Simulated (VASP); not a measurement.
# HfS2 (P-3m1) in VASP: notebook, part 2 of 2

VASP 6.6.1.

### Step 3. Single point, r2SCAN, non-collinear spin, zero start, spin-orbit coupling (epitaxial xy strain +3.0%)

The input, POSCAR:

```
HfS2
1.0
    3.7392048372      0.0000000000      0.0000000000
   -1.8696024186      3.2382463790      0.0000000000
    0.0000000000      0.0000000000      5.7901827784
Hf S
1 2
Direct
    0.0000000000      0.0000000000      0.0000000000
    0.3333333333      0.6666666667      0.2397385716
    0.6666666667      0.3333333333      0.7602614284
```

The input, INCAR.step1:

```
  PREC = Accurate
  ENCUT = 550
  ISMEAR = -1
  SIGMA = 0.02
  LREAL = F
  LASPH = T
  NELM = 200
  MAGMOM = 0 0 0 0 0 0 0 0 0
  LSORBIT = T
  GGA_COMPAT = F
  LMAXMIX = 4
  NBANDS = 35
  GGA = PE
  ALGO = Normal
  EDIFF = 1E-5
  LWAVE = T
  LCHARG = F
```

The input, INCAR.step2:

```
  PREC = Accurate
  ENCUT = 550
  EDIFF = 1E-6
  ISMEAR = -1
  SIGMA = 0.02
  LREAL = F
  LASPH = T
  NELM = 200
  ALGO = Normal
  ISIF = 2
  LWAVE = F
  LCHARG = F
  MAGMOM = 0 0 0 0 0 0 0 0 0
  LORBIT = 11
  LSORBIT = T
  GGA_COMPAT = F
  LORBMOM = T
  LMAXMIX = 4
  METAGGA = R2SCAN
  LMIXTAU = T
  NBANDS = 35
  ISTART = 1
```

The input, KPOINTS:

```
Automatic mesh
0
Gamma
  12 12 4
```

Potentials or basis: VASP PAW PBE potentials, release 64 (Hf_pv, S).

The run is started by

```
$ cat potpaw_PBE.64/Hf_pv/POTCAR potpaw_PBE.64/S/POTCAR > POTCAR
$ cp INCAR.step1 INCAR
$ mpirun -np 1 vasp_ncl > vasp.out
$ cp INCAR.step2 INCAR
$ mpirun -np 1 vasp_ncl > vasp.out
```

Wall time 52 min (1 thread of Oxide Virtual Turin-like, shared host); peak memory 0.58 GiB.

The run converged. Its results:

| Quantity | Value |
| --- | --- |
| Free energy | -67.2026 eV |
| Pressure | -3.0 GPa |
| Largest force | 0.114 eV/Å |
| Net moment | 0.00 μB per cell |
| Valence electrons inside the program's atomic spheres | Hf 8.21; S 3.78 |

Forces on the atoms (eV/Å):
```
Hf   0.000  0.000  0.000
S    0.000  0.000 -0.114
S    0.000  0.000  0.114
```

Stress tensor (GPa, compression positive):
```
-4.65  0.00  0.00
 0.00 -4.65  0.00
 0.00  0.00  0.40
```

Moments on the atoms (μB; x, y, z):
```
Hf  0.00 0.00 0.00
S   0.00 0.00 0.00
S   0.00 0.00 0.00
```

Caveat: the cell differs from its parent crystal (epitaxial xy strain +3.0%); the stress differs along the axes, from -5 to 0 GPa; the PAW data sets were made with another functional, which shifts forces and pressure a little.

### Step 4. Single point, r2SCAN, non-collinear spin, zero start, spin-orbit coupling (epitaxial xy strain -1.0%)

The input, POSCAR:

```
HfS2
1.0
    3.5939929989      0.0000000000      0.0000000000
   -1.7969964994      3.1124892381      0.0000000000
    0.0000000000      0.0000000000      5.9077499414
Hf S
1 2
Direct
    0.0000000000      0.0000000000      0.0000000000
    0.3333333333      0.6666666667      0.2461223942
    0.6666666667      0.3333333333      0.7538776058
```

The input, INCAR.step1:

```
SYSTEM = HfS2
PREC = Accurate
ENCUT = 550
ISMEAR = -1
SIGMA = 0.02
LREAL = .False.
LASPH = .True.
NELM = 200
LNONCOLLINEAR = .True.
MAGMOM = 0 0 0 0 0 0 0 0 0
LSORBIT = .True.
GGA_COMPAT = .False.
LMAXMIX = 4
NBANDS = 35
GGA = PE
ALGO = Normal
EDIFF = 1E-5
LWAVE = .True.
LCHARG = .False.
```

The input, INCAR.step2:

```
SYSTEM = HfS2
PREC = Accurate
ENCUT = 550
EDIFF = 1E-6
ISMEAR = -1
SIGMA = 0.02
LREAL = .False.
LASPH = .True.
NELM = 200
ALGO = Normal
ISIF = 2
LWAVE = .False.
LCHARG = .False.
LNONCOLLINEAR = .True.
MAGMOM = 0 0 0 0 0 0 0 0 0
LORBIT = 11
LSORBIT = .True.
GGA_COMPAT = .False.
LORBMOM = .True.
LMAXMIX = 4
METAGGA = R2SCAN
LMIXTAU = .True.
NBANDS = 35
ISTART = 1
```

The input, KPOINTS:

```
Automatic mesh
0
Gamma
  12 12 4
  0 0 0
```

The run is started by

```
$ cat potpaw_PBE.64/Hf_pv/POTCAR potpaw_PBE.64/S/POTCAR > POTCAR
$ cp INCAR.step1 INCAR
$ mpirun -np 1 vasp_ncl > vasp.out
$ cp INCAR.step2 INCAR
$ mpirun -np 1 vasp_ncl > vasp.out
```

Run time: 39 min. Hardware: 1 thread of Oxide Virtual Turin-like, shared host; peak memory 0.53 GiB.

It converged, with:

- Free energy: -67.2456 eV
- Pressure: 1.5 GPa
- Largest force: 0.120 eV/Å
- Net moment: 0.00 μB per cell
- Valence electrons inside the program's atomic spheres: Hf 8.35; S 3.79

Forces on the atoms (eV/Å):
```
Hf   0.000  0.000  0.000
S    0.000  0.000 -0.120
S    0.000  0.000  0.120
```

Stress tensor (GPa, compression positive):
```
2.04 0.00 0.00
0.00 2.04 0.00
0.00 0.00 0.34
```

Moments on the atoms (μB; x, y, z):
```
Hf  0.00 0.00 0.00
S   0.00 0.00 0.00
S   0.00 0.00 0.00
```

Caveat: the cell differs from its parent crystal (epitaxial xy strain -1.0%); the PAW data sets were made with another functional, which shifts forces and pressure a little.

### Step 5. Single point, HSE06 (epitaxial xy strain +2.0%)

The input, POSCAR:

```
HfS2
1.0
    3.7029018777      0.0000000000      0.0000000000
   -1.8514509388      3.2068070938      0.0000000000
    0.0000000000      0.0000000000      5.8195745691
Hf S
1 2
Direct
    0.0000000000      0.0000000000      0.0000000000
    0.3333333333      0.6666666667      0.2414297316
    0.6666666667      0.3333333333      0.7585702684
```

The input, INCAR.step1:

```
PREC     = Accurate       # precision mode
ENCUT    = 400            # plane-wave cutoff, eV
EDIFF    = 1E-5           # SCF threshold, eV
ISMEAR   = 0              # smearing method
SIGMA    = 0.01           # smearing width, eV
LREAL    = False          # projectors in reciprocal space
LASPH    = True           # aspherical terms in the spheres
NELM     = 120            # most SCF steps
ALGO     = Normal         # electronic algorithm
ISIF     = 2              # what is computed and relaxed
LWAVE    = True           # write WAVECAR
NBANDS   = 18             # bands
GGA      = PE             # functional
GGA_COMPAT= False
```

The input, INCAR.step2:

```
PREC     = Accurate       # precision mode
ENCUT    = 400            # plane-wave cutoff, eV
EDIFF    = 1E-6           # SCF threshold, eV
ISMEAR   = 0              # smearing method
SIGMA    = 0.01           # smearing width, eV
LREAL    = False          # projectors in reciprocal space
LASPH    = True           # aspherical terms in the spheres
NELM     = 120            # most SCF steps
ALGO     = Normal         # electronic algorithm
ISIF     = 2              # what is computed and relaxed
LWAVE    = False          # write WAVECAR
LCHARG   = True           # write CHGCAR
GGA      = PE             # functional
LHFCALC  = True           # exact exchange
HFSCREEN = 0.2079         # screening, 1/A
PRECFOCK = Normal       
LELF     = True           # ELF
LVHAR    = True         
NBANDS   = 18             # bands
ISTART   = 1            
GGA_COMPAT= False
```

The input, KPOINTS:

```
Automatic mesh
0
Gamma
  6 6 4
```

The run is started by

```
$ cat potpaw_PBE.64/Hf_pv/POTCAR potpaw_PBE.64/S/POTCAR > POTCAR
$ cp INCAR.step1 INCAR
$ mpirun -np 1 vasp_std > vasp.out
$ cp INCAR.step2 INCAR
$ mpirun -np 1 vasp_std > vasp.out
```

Run time: 70 min. Hardware: 1 thread of Oxide Virtual Turin-like, shared host; peak memory 0.25 GiB.

The run converged. Its results:

| Item | Value |
| --- | --- |
| Free energy | -26.9084 eV |
| Pressure | -2.2 GPa |
| Largest force | 0.196 eV/Å |
| Band gap on the k mesh | 1.94 eV (least direct gap 2.69 eV) |

Forces on the atoms (eV/Å):
```
Hf   0.000  0.000  0.000
S    0.000  0.000 -0.196
S    0.000  0.000  0.196
```

Stress tensor (GPa, compression positive):
```
-3.54  0.00  0.00
 0.00 -3.54  0.00
 0.00  0.00  0.44
```

Levels at points of the mesh, in eV from the valence-band top:
```csv
k point,band 7,band 8,band 9,band 10,band 11,band 12,band 13,band 14,band 15,band 16
"(0.00, 0.00, 0.00)",-3.33,-3.33,-0.31,-0.31,0.00,2.69,2.69,3.57,6.33,6.33
"(0.50, 0.00, 0.00)",-3.23,-2.87,-2.68,-2.18,-1.74,2.00,4.64,4.76,7.30,7.35
"(0.00, 0.00, 0.50)",-3.28,-3.28,-1.91,-0.45,-0.45,2.64,2.64,3.70,6.81,6.81
"(0.50, 0.00, 0.50)",-3.91,-3.05,-2.51,-1.47,-1.04,1.94,4.71,4.73,6.60,6.78
```

Caveat: the cell differs from its parent crystal (epitaxial xy strain +2.0%); the PAW data sets were made with another functional, which shifts forces and pressure a little; spin-orbit coupling is left out, which moves the levels of the heavy elements; this functional lacks dispersion, which binds layers or chains, so the pressure and a relaxed spacing across them are unreliable. A k mesh can miss the band edges.

### Step 6. Overview

```csv
level,spin,cell,k mesh,cutoff (eV),smearing,grid for exact exchange (PRECFOCK),share of exact exchange,screening parameter,gap on the mesh (eV),pressure (GPa),moment (μB),largest force (eV/Å)
HSE06,off,"a = 3.485, b = 3.485, c = 5.973 Å, angles 90.0, 90.0, 120.0°, 3 atoms, epitaxial xy strain -4.0%",6 × 6 × 4,400,gaussian 0.01 eV,Normal,0.25,0.2079 1/Å,1.28,5.4,-,0.21
r2SCAN,"non-collinear, zero start, SOC","a = 3.739, b = 3.739, c = 5.790 Å, angles 90.0, 90.0, 120.0°, 3 atoms, epitaxial xy strain +3.0%",12 × 12 × 4,550,fermi-dirac 0.02 eV,-,-,-,-,-3.0,0.00,0.11
r2SCAN,"non-collinear, zero start, SOC","a = 3.594, b = 3.594, c = 5.908 Å, angles 90.0, 90.0, 120.0°, 3 atoms, epitaxial xy strain -1.0%",12 × 12 × 4,550,fermi-dirac 0.02 eV,-,-,-,-,1.5,0.00,0.12
HSE06,off,"a = 3.703, b = 3.703, c = 5.820 Å, angles 90.0, 90.0, 120.0°, 3 atoms, epitaxial xy strain +2.0%",6 × 6 × 4,400,gaussian 0.01 eV,Normal,0.25,0.2079 1/Å,1.94,-2.2,-,0.20
```

Alike in all rows: task single point; potentials or basis VASP PAW PBE potentials, release 64 (Hf_pv, S).

Caveats: the PAW data sets were made with another functional, which shifts forces and pressure a little; spin-orbit coupling is left out, which moves the levels of the heavy elements (at least some runs); this functional lacks dispersion, which binds layers or chains, so the pressure and a relaxed spacing across them are unreliable (at least some runs); the stress differs along the axes, from 0 to 8 GPa (at least some runs); the stress differs along the axes, from -5 to 0 GPa (at least some runs).

Absolute energies hang on the potentials; compare differences alone.
